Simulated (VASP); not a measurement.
Crystal: Cu.

```
Cu
1.0
     0.00000    1.78500    1.78500
     1.78500    0.00000    1.78500
     1.78500    1.78500    0.00000
Cu
1
Direct
  0.00000 0.00000 0.00000
```

- Program: VASP 6.6.1
- Task: relaxation of cell and atoms
- Functional: PBE
- Potentials or basis: VASP PAW PBE potentials, release 64 (Cu)
- Cutoff: 600 eV
- k mesh: 10 × 10 × 10
- Occupations: gaussian, width 0.1 eV
- Spin: no spin polarisation

At the start: pressure 8.6 GPa; volume 11.37 Å³/atom.

Problem. Where does the relaxation end?

Solution. Over 3 steps the energy falls by 16.4 meV/atom and the volume is 12.02 Å³/atom (+5.7 %); space group Fm-3m (No. 225, to 0.1 Å) before and after.

Step by step:
| step | energy change (eV) | largest force (eV/Å) | pressure (GPa) | volume (Å³) |
| --- | --- | --- | --- | --- |
| 1 | 0.0000 | 0.0000 | 8.62 | 11.37 |
| 2 | -0.0113 | 0.0000 | -4.00 | 12.41 |
| 3 | -0.0164 | 0.0000 | 0.04 | 12.02 |

Final structure:
```yaml
crystal:
  lattice:
    - [0.00000, 1.81813, 1.81813]
    - [1.81813, 0.00000, 1.81813]
    - [1.81813, 1.81813, 0.00000]
  atoms:
    - { symbol: Cu, position: [0.00000, 0.00000, 0.00000] }
```

The PBE cell relaxation behind this took 25 s of wall time on one MPI rank of Intel Xeon 8259CL. Command: `mpirun -np 1 vasp_std > vasp.out`. The host was shared with other jobs, which can slow a run.
